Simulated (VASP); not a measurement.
Wanted: the native input for a VASP 6.6.1 run.

* Task: relaxation of cell and atoms
* Functional: PBEsol
* Potentials or basis: VASP PAW PBE potentials, release 64 (Fe)
* Cutoff: 600 eV
* k mesh: 27 × 27 × 16
* Occupations: gaussian, width 0.1 eV
* Spin: no spin polarisation
* Target pressure: 7.5 GPa
* Dipole correction: no
* Further INCAR settings: ALGO = Normal; EDIFF = 1e-07; IBRION = 2; EDIFFG = -0.004; NSW = 70; ISIF = 3

The structure of Fe lies in POSCAR:

```
Fe
1.0
    2.3996767299      0.0000000000      0.0000000000
   -1.1998383650      2.0781810090      0.0000000000
    0.0000000000      0.0000000000      3.7978921407
Fe
2
Direct
    0.3333333333      0.6666666667      0.2500000000
    0.6666666667      0.3333333333      0.7500000000
```

This isn't the form of Fe at room conditions, which is bcc.

These files were run (other wordings do the same):

INCAR

```
SYSTEM = Fe
  ALGO = Normal
  EDIFF = 1E-7
  EDIFFG = -0.004
  ENCUT = 600
  GGA = PS
  GGA_COMPAT = .False.
  IBRION = 2
  ISIF = 3
  ISMEAR = 0
  LASPH = .True.
  LCHARG = .False.
  LREAL = .False.
  LWAVE = .False.
  NELM = 120
  NELMIN = 4
  NSW = 70
  PREC = Accurate
  PSTRESS = 75.0
  SIGMA = 0.1
```

KPOINTS

```
k-points
0
Gamma
  27 27 16
  0 0 0
```

Potentials or basis: VASP PAW PBE potentials, release 64 (Fe).

Run with:

```sh
$ cat potpaw_PBE.64/Fe/POTCAR > POTCAR
$ mpirun -np 1 vasp_std > vasp.out
```

Results of the run:

```yaml
Relaxed_volume: 9.58 Å³/atom
Relaxed_cell: a = 2.410 Å, b = 2.410 Å, c = 3.811 Å, α = 90.00°, β = 90.00°, γ = 120.00°
Space_group_after_relaxing_to_0.1_Å: P6_3/mmc (No. 194)
Energy_change_on_relaxing_the_run_minimises_the_enthalpy: -6.7 meV/atom
Ionic_steps: 7
Pressure_after_relaxing: 7.6 GPa
Band_gap_on_the_k_mesh: zero (bands 8 and 9 overlap by 2.11 eV)
```

Caveat: the cell is relaxed towards a set pressure, so the run minimises the enthalpy, not the energy; the PAW data sets were made with another functional, which shifts forces and pressure a little; the run has no spin polarisation.

Wall time 8.1 min on 1 thread of Oxide Virtual Turin-like Processor (shared host), peak memory 0.26 GiB.
